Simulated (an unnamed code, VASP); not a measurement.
**CuO in VASP and in the unnamed code**

Contents of INCAR:

```
PREC     = Accurate       # precision mode
ENCUT    = 820            # plane-wave cutoff, eV
EDIFF    = 1E-6           # SCF threshold, eV
ISMEAR   = -1             # smearing method
SIGMA    = 0.05           # smearing width, eV
LREAL    = F              # projectors in reciprocal space
LASPH    = T              # aspherical terms in the spheres
NELM     = 200            # most SCF steps
ALGO     = Normal         # electronic algorithm
ISIF     = 2              # what is computed and relaxed
LWAVE    = F              # write WAVECAR
LCHARG   = F              # write CHGCAR
LMAXMIX  = 4              # l up to which the mixer works
LDAU     = T              # DFT+U
LDAUTYPE = 2            
LDAUL    = 2 -1           # shell
LDAUU    = 8 0            # U, eV
LDAUJ    = 0 0          
LDAUPRINT= 1            
GGA      = PS             # functional
NBANDS   = 33             # bands
GGA_COMPAT= F
```

Contents of KPOINTS:

```
Automatic mesh
0
Gamma
  10 10 5
```

POSCAR

```
CuO
1.0
    2.3418500000     -1.7113000000      0.0000000000
    2.3418500000      1.7113000000      0.0000000000
   -0.8500274268      0.0000000000      5.0578693947
Cu O
2 2
Direct
    0.5000000000      0.0000000000      0.5000000000
    0.0000000000      0.5000000000      0.0000000000
    0.4184000000      0.5816000000      0.7500000000
    0.5816000000      0.4184000000      0.2500000000
```

input.yaml

```yaml
crystal:
  lattice:
    - [2.34185, -1.7113, 0.0]
    - [2.34185, 1.7113, 0.0]
    - [-0.8500274268, 0.0, 5.0578693947]
  atoms:
    - { symbol: Cu, position: [0.5, 0.0, 0.5] }
    - { symbol: Cu, position: [0.0, 0.5, 0.0] }
    - { symbol: O, position: [0.4184, 0.5816, 0.75] }
    - { symbol: O, position: [0.5816, 0.4184, 0.25] }
hamiltonian:
  xc: pbesol
  pseudopotentials: { kind: paw }
  hubbard: { sites: [{ species: Cu, l: d, u_eff: 8.0 }] }
kpoints:
  mp_grid: { grid: [10, 10, 5] }
  band_path:
    path:
      - [[0.0, 0.0, 0.0], [-0.5, -0.5, 0.0], [-0.5247847702, -0.5247847702, 0.3275098836], [-0.5, -0.5, 0.5], [-0.6335075857, -0.3664924143, 0.5]]
      - [[-0.3664924143, 0.3664924143, 0.5], [0.0, 0.0, 0.5], [-0.4752152298, -0.4752152298, 0.6724901164]]
      - [[-0.5, -0.5, 0.0], [-0.612731633, -0.387268367, 0.0]]
      - [[-0.387268367, 0.387268367, 0.0], [0.0, 0.0, 0.0], [-0.5, 0.0, 0.0]]
      - [[-0.5, 0.0, 0.5], [0.0, 0.0, 0.0]]
    npoints: 14
scf:
  occupations: { method: fermi_dirac, width: 0.05 }
  n_extra_bands: 10
output:
  forces: true
  stress: true
  eigenvalues: true
  fatbands: false
```

Alike in both runs: functional PBEsol; k mesh 10 × 10 × 5; occupations fermi-dirac, width 0.05 eV; no spin polarisation; Hubbard terms Cu d U = 8.0 eV.

|  | VASP | unnamed code |
| --- | --- | --- |
| version | VASP 6.6.1 | unnamed code |
| potentials or method | VASP PAW PBE potentials, release 64 (Cu_sv_GW, O) | unnamed-code PAW |
| plane-wave cutoff (eV) | 820 | 420 |
| valence electrons in the cell | 50 | 50 |
| task | single point | band structure |

|  | VASP | unnamed code | unnamed code less VASP |
| --- | --- | --- | --- |
| gap on the k mesh at the Fermi level (eV) | none | none | - |
| pressure (GPa) | -5.0 | 1.8 | +6.74 |
| traceless stress, the component that is largest in VASP (GPa) | -1.70 | -1.02 | +0.682 |
| rms of the force components (eV/Å) | 0.087 | 0.065 | -0.0216 |

VASP's potentials were made for PBE, not for PBEsol. The programs project onto different local orbitals, so the same U acts differently, and such runs can settle in different states. Atom by atom the forces differ by 0.022 eV/Å (rms over components). A gap of «none» marks a metal or a gap that the smearing closes.

Run times:

- unnamed code: 5.9 s of wall time on 2 threads of an Intel Xeon 6975P-C (Granite Rapids), started by `dft run input.yaml --threads 2 --pin off --max-ram 5632MiB --backend cpu --events-out ev --progress --plain --runs-dir out`.

Each run was timed once on a shared host, so it is rough. A time includes anything else that the run computed. The unnamed code was a development build.
